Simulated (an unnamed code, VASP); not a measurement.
Si2Ni: VASP beside the unnamed code

Contents of POSCAR:

```
Si2Ni
1.0
    0.0000000000      2.7216542978      2.7216542978
    2.7216542978      0.0000000000      2.7216542978
    2.7216542978      2.7216542978      0.0000000000
Si Ni
2 1
Direct
    0.2500000000      0.2500000000      0.2500000000
    0.7500000000      0.7500000000      0.7500000000
    0.0000000000      0.0000000000      0.0000000000
```

Contents of INCAR.step1:

```
ALGO     = Normal         # electronic algorithm
EDIFF    = 1E-4           # SCF threshold, eV
ENCUT    = 520            # plane-wave cutoff, eV
GGA      = PE             # functional
ISMEAR   = 0              # smearing method
ISPIN    = 2              # spin polarisation
LASPH    = T              # aspherical terms in the spheres
LCHARG   = F              # write CHGCAR
LMAXMIX  = 4              # l up to which the mixer works
LREAL    = F              # projectors in reciprocal space
LWAVE    = T              # write WAVECAR
MAGMOM   = 0 0 0.8        # initial moments
NBANDS   = 20             # bands
NELM     = 150            # most SCF steps
PREC     = Accurate       # precision mode
SIGMA    = 0.05           # smearing width, eV
```

Contents of INCAR.step2:

```
ALGO     = Normal         # electronic algorithm
EDIFF    = 1E-6           # SCF threshold, eV
ENCUT    = 520            # plane-wave cutoff, eV
ISIF     = 2              # what is computed and relaxed
ISMEAR   = 0              # smearing method
ISPIN    = 2              # spin polarisation
ISTART   = 1            
LASPH    = T              # aspherical terms in the spheres
LCHARG   = F              # write CHGCAR
LMAXMIX  = 4              # l up to which the mixer works
LMIXTAU  = T            
LORBIT   = 11             # projections on sites
LREAL    = F              # projectors in reciprocal space
LWAVE    = F              # write WAVECAR
MAGMOM   = 0 0 0.8        # initial moments
METAGGA  = R2SCAN         # meta-GGA
NBANDS   = 20             # bands
NELM     = 150            # most SCF steps
PREC     = Accurate       # precision mode
SIGMA    = 0.05           # smearing width, eV
```

KPOINTS

```
k-points
0
Gamma
  12 12 12
```

Input for the unnamed code:

```yaml
crystal:
  lattice:
    - [0.0, 2.7216542978, 2.7216542978]
    - [2.7216542978, 0.0, 2.7216542978]
    - [2.7216542978, 2.7216542978, 0.0]
  atoms:
    - { symbol: Si, position: [0.25, 0.25, 0.25] }
    - { symbol: Si, position: [0.75, 0.75, 0.75] }
    - { symbol: Ni, position: [0.0, 0.0, 0.0], spin: 0.8 }
basis:
  ecutwfc: 500
  ecutrho_ratio: 4
kpoints:
  mp_grid: { grid: [12, 12, 12] }
hamiltonian:
  xc: r2scan
scf:
  occupations: { method: gaussian, width: 0.05 }
output:
  forces: true
  stress: true
  eigenvalues: true
  populations: true
  write_density: true
  write_potential: true
  elf: true
  volumetric_format: npy
magnetization:
  spin_polarized: true
```

Alike in both runs: task single point; functional r2SCAN; k mesh 12 × 12 × 12; occupations gaussian, width 0.05 eV; collinear spin.

|  | VASP | unnamed code |
| --- | --- | --- |
| version | VASP 6.6.1 | unnamed code |
| potentials or method | VASP PAW PBE potentials, release 64 (Si, Ni) | scalar-relativistic, plane waves, PAW |
| plane-wave cutoff (eV) | 520 | 500 |
| valence electrons in the cell | 18 | 26 |

|  | VASP | unnamed code | unnamed code less VASP |
| --- | --- | --- | --- |
| gap on the k mesh at the Fermi level (eV) | none | none | - |
| pressure (GPa) | -5.1 | -5.1 | +0.03 |
| net moment per atom (μB) | 0.00 | 0.00 | 0.000 |

VASP's potentials were made for PBE, not for r2SCAN. A gap of «none» marks a metal or a gap that the smearing closes. VASP's potentials hold 18 valence electrons a cell and the unnamed code's 26, so a difference there can come from the potentials and not from the codes. The unnamed code's warnings: seeded moment not kept, stability check not made.

Run times:

|  | VASP | unnamed code |
| --- | --- | --- |
| wall time | not given | 6.4 s |
| run on | 1 core | 4 threads |
| processor | Intel Xeon 6975P-C (Granite Rapids) | Arm Neoverse V2 |
| launch command | `mpirun -np 1 vasp_std > vasp.out` | `dft run input.yaml --threads 4 --pin off --max-ram 7168MiB --backend cpu --events-out ev --progress --plain --runs-dir out` |

Each run was timed once on a host shared with other jobs, which can slow it. A run may also have computed things that aren't shown. The unnamed code was a development build. These times show the scale of the cost.
